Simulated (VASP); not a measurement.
# Ir3C in VASP: single point with LDA

Aim: the single point of Ir3C with LDA.

Program: VASP 6.6.1. These are calculated values, not measurements. Logs are shortened: lines on timing, memory, paths and dates and some standing lists are left out, and cuts for length are marked.

## (1) The cell of the first run

The cell holds a slab with vacuum, 4 atoms: a = 2.695 Å, b = 2.695 Å, c = 20.634 Å, α = 90.00°, β = 90.00°, γ = 90.00°.

## (2) Single point, LDA, collinear spin

INCAR reads:

```
  PREC = Accurate
  ENCUT = 520
  EDIFF = 1E-6
  ISMEAR = 0
  SIGMA = 0.1
  LREAL = F
  LASPH = T
  NELM = 150
  ALGO = Normal
  ISIF = 2
  LWAVE = F
  LCHARG = F
  ISPIN = 2
  MAGMOM = 0 0 0 2
  LORBIT = 11
  LMAXMIX = 4
  LDIPOL = T
  IDIPOL = 3
  DIPOL = 0.5 0.5 0.319
  GGA = CA
  NBANDS = 28
```

KPOINTS reads:

```
Automatic mesh
0
Gamma
  10 10 1
```

POSCAR reads:

```
Ir3C
1.0
    2.6946510889      0.0000000000      0.0000000000
    0.0000000000      2.6946510889      0.0000000000
    0.0000000000      0.0000000000     20.6339620658
Ir C
3 1
Direct
    0.5000000000      0.5000000000      0.1938551591
    0.0000000000      0.0000000000      0.2819107364
    0.5000000000      0.5000000000      0.3699707328
    1.0000000000      0.5000000000      0.4315197458
```

Potentials or basis: VASP PAW LDA potentials, release 64 (Ir, C).

On the command line:

```console
cat potpaw_LDA.64/Ir/POTCAR potpaw_LDA.64/C/POTCAR > POTCAR
mpirun -np 1 vasp_std > vasp.out
```

OUTCAR:

```text
PREC = Accurate
   ENCUT = 520
   EDIFF = 1E-6
   ISMEAR = 0
   LREAL = F
   LASPH = T
   NELM = 150
   ISIF = 2
   ISPIN = 2
   LORBIT = 11
   GGA = CA

 ion  position               nearest neighbor table
   1  0.500  0.500  0.194-   2 2.63   2 2.63   2 2.63   2 2.63
   2  0.000  0.000  0.282-   1 2.63   1 2.63   1 2.63   1 2.63   3 2.63   3 2.63   3 2.63   3 2.63

   3  0.500  0.500  0.370-   4 1.85   4 1.85   2 2.63   2 2.63   2 2.63   2 2.63
   4  0.000  0.500  0.432-   3 1.85   3 1.85

  LATTYP: Found a simple tetragonal cell.
 ALAT       =     2.6946510889
 C/A-ratio  =     7.6573780371

  Lattice vectors:

 A1 = (   2.6946510889,   0.0000000000,   0.0000000000)
 A2 = (   0.0000000000,   2.6946510889,   0.0000000000)
 A3 = (   0.0000000000,   0.0000000000,  20.6339620658)

Analysis of symmetry for initial positions (statically):
=====================================================================
 Subroutine PRICEL returns:
 Original cell was already a primitive cell.

 Routine SETGRP: Setting up the symmetry group for a
 simple tetragonal supercell.

 Subroutine GETGRP returns: Found  4 space group operations
 (whereof  4 operations were pure point group operations)
 out of a pool of 16 trial point group operations.

The static configuration has the point symmetry C_2v.

Analysis of symmetry for dynamics (positions and initial velocities):
=====================================================================
 Subroutine PRICEL returns:
 Original cell was already a primitive cell.

 Routine SETGRP: Setting up the symmetry group for a
 simple tetragonal supercell.

 Subroutine GETGRP returns: Found  4 space group operations
 (whereof  4 operations were pure point group operations)
 out of a pool of 16 trial point group operations.

The dynamic configuration has the point symmetry C_2v.

Analysis of structural, dynamic, and magnetic symmetry:
=====================================================================
 Subroutine PRICEL returns:
 Original cell was already a primitive cell.

 Routine SETGRP: Setting up the symmetry group for a
 simple tetragonal supercell.

 Subroutine GETGRP returns: Found  4 space group operations
 (whereof  4 operations were pure point group operations)
 out of a pool of 16 trial point group operations.

The overall configuration has the point symmetry C_2v.

 Subroutine INISYM returns: Found  4 space group operations
 (whereof  4 operations are pure point group operations),
 and found     1 'primitive' translations

----------------------------------------------------------------------------------------

                                     Primitive cell

  volume of cell :     149.8262

  direct lattice vectors                    reciprocal lattice vectors
     2.694651089  0.000000000  0.000000000     0.371105559  0.000000000  0.000000000
     0.000000000  2.694651089  0.000000000     0.000000000  0.371105559  0.000000000
     0.000000000  0.000000000 20.633962066     0.000000000  0.000000000  0.048463790

  length of vectors
     2.694651089  2.694651089 20.633962066     0.371105559  0.371105559  0.048463790

  position of ions in fractional coordinates (direct lattice)
     0.500000000  0.500000000  0.193855159
     0.000000000  0.000000000  0.281910736
     0.500000000  0.500000000  0.369970733
     0.000000000  0.500000000  0.431519746

  ion indices of the primitive-cell ions
   primitive index   ion index
                 1           1
                 2           2
                 3           3
                 4           4

----------------------------------------------------------------------------------------

 KPOINTS: Automatic mesh

Automatic generation of k-mesh.
 Grid dimensions read from file:
 generate k-points for:   10   10    1

 Generating k-lattice:

  Cartesian coordinates                     Fractional coordinates (reciprocal lattice)
     0.037110556  0.000000000  0.000000000     0.100000000  0.000000000  0.000000000
     0.000000000  0.037110556  0.000000000     0.000000000  0.100000000  0.000000000
     0.000000000  0.000000000  0.048463790     0.000000000  0.000000000  1.000000000

  Length of vectors
     0.037110556  0.037110556  0.048463790

  Shift w.r.t. Gamma in fractional coordinates (k-lattice)
     0.000000000  0.000000000  0.000000000

 Subroutine IBZKPT returns following result:
 ===========================================

 Found     36 irreducible k-points:

 Following reciprocal coordinates:
            Coordinates               Weight
  0.000000  0.000000  0.000000      1.000000
  0.100000  0.000000  0.000000      2.000000
  0.000000  0.100000  0.000000      2.000000
  0.200000  0.000000  0.000000      2.000000
  0.000000  0.200000  0.000000      2.000000
  0.300000  0.000000  0.000000      2.000000
[... 16 lines left out ...]
 -0.200000  0.300000  0.000000      4.000000
  0.400000  0.200000  0.000000      4.000000
 [... further k-points ...]
   k-points           NKPTS =     36   k-points in BZ     NKDIM =     36   number of bands    NBANDS=     28
   number of dos      NEDOS =    301   number of ions     NIONS =      4
   total plane-waves  NPLWV =  64000
   dimension x,y,z NGX =    20 NGY =   20 NGZ =  160
   dimension x,y,z NGXF=    40 NGYF=   40 NGZF=  320
   ions per type =               3   1
   NGX,Y,Z   is equivalent  to a cutoff of  12.34, 12.34, 12.89 a.u.
   NGXF,Y,Z  is equivalent  to a cutoff of  24.68, 24.68, 25.78 a.u.
 SYSTEM =  unknown system
   PREC   = accura    normal or accurate (medium, high low for compatibility)
   ISTART =      0    job   : 0-new  1-cont  2-samecut
   ICHARG =      2    charge: 1-file 2-atom 10-const
   ISPIN  =      2    spin polarized calculation?
   LNONCOLLINEAR =      F non collinear calculations
   LSORBIT =      F    spin-orbit coupling
   LASPH  =      T    aspherical Exc in radial PAW
   ENCUT  =  520.0 eV  38.22 Ry    6.18 a.u.   5.01  5.01 38.37*2*pi/ulx,y,z
   NELM   =    150;   NELMIN=  2; NELMDL= -5     # of ELM steps
   EDIFF  = 0.1E-05   stopping-criterion for ELM
   LREAL  =      F    real-space projection
   EDIFFG = 0.1E-04   stopping-criterion for IOM
   NSW    =      0    number of steps for IOM
   IBRION =     -1    ionic relax: 0-MD 1-quasi-New 2-CG
   NFREE  =      0    steps in history (QN), initial steepest desc. (CG)
   ISIF   =      2    stress and relaxation
   ISYM   =      2    0-nonsym 1-usesym 2-fastsym
   POTIM  = 0.5000    time-step for ionic-motion
   TEBEG  =    0.0;   TEEND  =   0.0 temperature during run
   PSTRESS=    0.0 pullay stress
   NELECT =      31.0000    total number of electrons
   NUPDOWN=      -1.0000    fix difference up-down
   EMIN   =  10.00;   EMAX   =-10.00  energy-range for DOS
   EFERMI =   0.00;   METHOD = LEGACY
   ISMEAR =     0;   SIGMA  =   0.10  broadening in eV -4-tet -1-fermi 0-gaus
   EFERMI_NEDOS =   21; number of points for ismear=-14 and -15
   IALGO  =     38    algorithm
   IMIX   =      4    mixing-type and parameters
     AMIX     =   0.40;   BMIX     =  1.00
     AMIX_MAG =   1.60;   BMIX_MAG =  1.00
  volume/ion in A,a.u.               =      37.46       252.77
  Fermi-wavevector in a.u.,A,eV,Ry     =   0.968277  1.829778 12.756276  0.937560
  Thomas-Fermi vector in A             =   2.098233
   LORBIT       =     11    0 simple, 1 ext, 2 COOP (PROOUT), +10 PAW based schemes
   GGA     = CA    functional components
   LHFCALC =     F    Hartree Fock is set to
   AEXX    =    0.0000 exact exchange contribution
   IVDW    =     0    specifies the selected vdW correction
   LEPSILON=     F    determine dielectric tensor
   LRPA    =     F    only Hartree local field effects (RPA)
 spin polarized calculation
 Gauss-broadening in eV      SIGMA  =   0.10
  energy-cutoff  :      520.00
  volume of cell :      149.83
 maximum number of plane-waves:      4072
   NGX = 11   NGY = 11   NGZ = 77

 dipolmoment           0.000000      0.000000     -0.002913 electrons x Angstroem

 number of electron      30.9999999 magnetization       0.0000493

 dipolmoment           0.000000      0.000000      0.006778 electrons x Angstroem

 Free energy of the ion-electron system (eV)
  ---------------------------------------------------
  ext. energy  EPLUGINS =         0.00000000
  ---------------------------------------------------
  free energy    TOTEN  =       -35.43248264 eV

  energy without entropy =      -35.41429819  energy(sigma->0) =      -35.42339042

 E-fermi :  -0.7793     XC(G=0):  -5.4145

 val. band max:       -0.7953160348   @ k =   0.0000   0.4000   0.0000
 cond. band min:      -0.7771690490   @ k =  -0.4000   0.5000   0.0000
 fundamental gap:      0.0181469858
 Fermi energy:        -0.7792711564

 spin component 1

 k-point     1 :       0.0000    0.0000    0.0000
  band No.  band energies     occupation
      1     -14.4135      1.00000
      2     -10.7050      1.00000
      3      -8.7892      1.00000
      4      -8.6180      1.00000
      5      -7.9321      1.00000
      6      -7.1741      1.00000
[... 709 lines left out ...]
     26       9.4870      0.00000
     27      10.0314      0.00000

 [... further k-points ...]

 spin component 2

 k-point     1 :       0.0000    0.0000    0.0000
  band No.  band energies     occupation
      1     -14.4136      1.00000
      2     -10.7050      1.00000
      3      -8.7892      1.00000
      4      -8.6180      1.00000
      5      -7.9321      1.00000
      6      -7.1741      1.00000
[... 709 lines left out ...]
     26       9.4946      0.00000
     27      10.0331      0.00000

 [... further k-points ...]

 [bands above 27 left out]

------------------------ aborting loop because EDIFF is reached ----------------------------------------

 vacuum level on the upper side and lower side of the slab       (xc-potential included)         0.074        -0.213

  FORCE on cell =-STRESS in cart. coord.  units (eV):
  Direction    XX          YY          ZZ          XY          YZ          ZX
  --------------------------------------------------------------------------------------
  -------------------------------------------------------------------------------------
  Total        7.7717441      2.4358967      7.2031185      0.0000000      0.0000000      0.0000000
  in kB       83.1077198     26.0484412     77.0270806      0.0000000      0.0000000      0.0000000
  external PRESSURE =      62.0610805 kB  Pullay stress =       0.0000000 kB

 VOLUME and BASIS-vectors are now :
 -----------------------------------------------------------------------------
  energy-cutoff  :      520.00
  volume of cell :      149.83
      direct lattice vectors                 reciprocal lattice vectors
     2.694651089  0.000000000  0.000000000     0.371105559  0.000000000  0.000000000
     0.000000000  2.694651089  0.000000000     0.000000000  0.371105559  0.000000000
     0.000000000  0.000000000 20.633962066     0.000000000  0.000000000  0.048463790

 POSITION                                       TOTAL-FORCE (eV/Angst)
 -----------------------------------------------------------------------------------
      1.34733      1.34733      4.00000         0.000000      0.000000     -0.159234
      0.00000      0.00000      5.81694         0.000000      0.000000     -3.047431
      1.34733      1.34733      7.63396         0.000000      0.000000      2.323722
      0.00000      1.34733      8.90396         0.000000      0.000000      0.882943
 -----------------------------------------------------------------------------------
    total drift:                               -0.000000      0.000000      0.000029

  FREE ENERGIE OF THE ION-ELECTRON SYSTEM (eV)
  ---------------------------------------------------
  free  energy   TOTEN  =       -35.4324826402 eV

  energy  without entropy=      -35.4142981909  energy(sigma->0) =      -35.42339042

 vacuum level on the upper side and lower side of the slab         5.369         5.159

 total charge

# of ion       s       p       d       tot
------------------------------------------
    1        0.675   0.554   6.988   8.218
    2        0.714   0.808   7.150   8.673
    3        0.813   0.994   7.335   9.142
    4        0.982   1.320   0.000   2.302
--------------------------------------------------
tot          3.185   3.677  21.473  28.335

 magnetization (x)

# of ion       s       p       d       tot
------------------------------------------
    1        0.000   0.000   0.000   0.000
    2        0.000   0.000   0.000   0.000
    3       -0.000  -0.000  -0.000  -0.000
    4       -0.000  -0.000   0.000  -0.000
--------------------------------------------------
tot         -0.000  -0.000   0.000  -0.000
```

Run time: 9.7 min. Hardware: 1 thread of Intel Xeon (Emerald Rapids), shared host; peak memory 0.37 GiB.

What came out:

```yaml
Free_energy: -35.4325 eV
Largest_force: 3.047 eV/Å
Net_moment: 0.00 μB per cell
Valence_electrons_inside_the_program's_atomic_spheres: Ir 8.22, 8.67, 9.14; C 2.30
```

Forces on the atoms (eV/Å):
```
Ir   0.000  0.000 -0.159
Ir   0.000  0.000 -3.047
Ir   0.000  0.000  2.324
C    0.000  0.000  0.883
```

Caveat: spin-orbit coupling is left out, which moves the levels of the heavy elements.
